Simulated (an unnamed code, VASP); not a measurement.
## Ge15Pt: VASP beside the unnamed code

```
Pt Ge
1.0
     0.00000    5.65754    5.65754
     5.65754    0.00000    5.65754
     5.65754    5.65754    0.00000
Pt Ge
1 15
Direct
  0.00000 0.00000 0.00000
  0.00029 0.00029 0.49971
  0.00029 0.49971 0.00029
  0.00029 0.49971 0.49971
  0.49971 0.00029 0.00029
  0.49971 0.00029 0.49971
  0.49971 0.49971 0.00029
  0.50000 0.50000 0.50000
  0.12267 0.12267 0.12267
  0.12267 0.12267 0.63200
  0.12267 0.63200 0.12267
  0.12366 0.62545 0.62545
  0.63200 0.12267 0.12267
  0.62545 0.12366 0.62545
  0.62545 0.62545 0.12366
  0.62545 0.62545 0.62545
```

Alike in both runs: task single point; functional PBEsol; k mesh 3 × 3 × 3; occupations gaussian, width 0.05 eV; collinear spin; Hubbard terms Pt d U = 2.0 eV.

|  | VASP | unnamed code |
| --- | --- | --- |
| version | VASP 6.6.1 | unnamed code |
| potentials or method | VASP PAW PBE potentials, release 64 (Pt, Ge_d) | scalar-relativistic, plane waves, PAW |
| plane-wave cutoff (eV) | 520 | 420 |
| valence electrons in the cell | 220 | 228 |

The unnamed code gave:

| Property | Result |
| --- | --- |
| gap on the k mesh at the Fermi level (eV) | none |
| pressure (GPa) | 0.4 |
| rms of the force components (eV/Å) | 0.006 |
| net moment per atom (μB) | 0.00 |

Q: Which values does VASP return?

A: gap on the k mesh at the Fermi level (eV): none; pressure (GPa): 0.1; rms of the force components (eV/Å): 0.041; net moment per atom (μB): 0.00.

VASP's potentials were made for PBE, not for PBEsol. The programs project onto different local orbitals, so the same U acts differently, and such runs can settle in different states. Atom by atom the forces differ by 0.042 eV/Å (rms over components). A gap of «none» marks a metal or a gap that the smearing closes. VASP's potentials hold 220 valence electrons a cell and the unnamed code's 228, so a difference there can come from the potentials and not from the codes. The unnamed code's warnings: filled band counts differ across k points, given moment on shells, seeded moment not kept.

Spin-orbit coupling is off throughout.

Cost of the runs:

|  | VASP | unnamed code |
| --- | --- | --- |
| wall time | not given | 54 s |
| run on | 1 core | 4 threads |
| processor | Intel Xeon 6975P-C (Granite Rapids) | Arm Neoverse V2 |
| launch command | `mpirun -np 1 vasp_std > vasp.out` | `dft run input.yaml --threads 4 --pin off --max-ram 8192MiB --backend cpu --events-out ev --progress --plain --runs-dir out` |

Each time is that of a single run on a shared host, so it is rough. A run may also have computed things that aren't shown. The unnamed code was a development build.
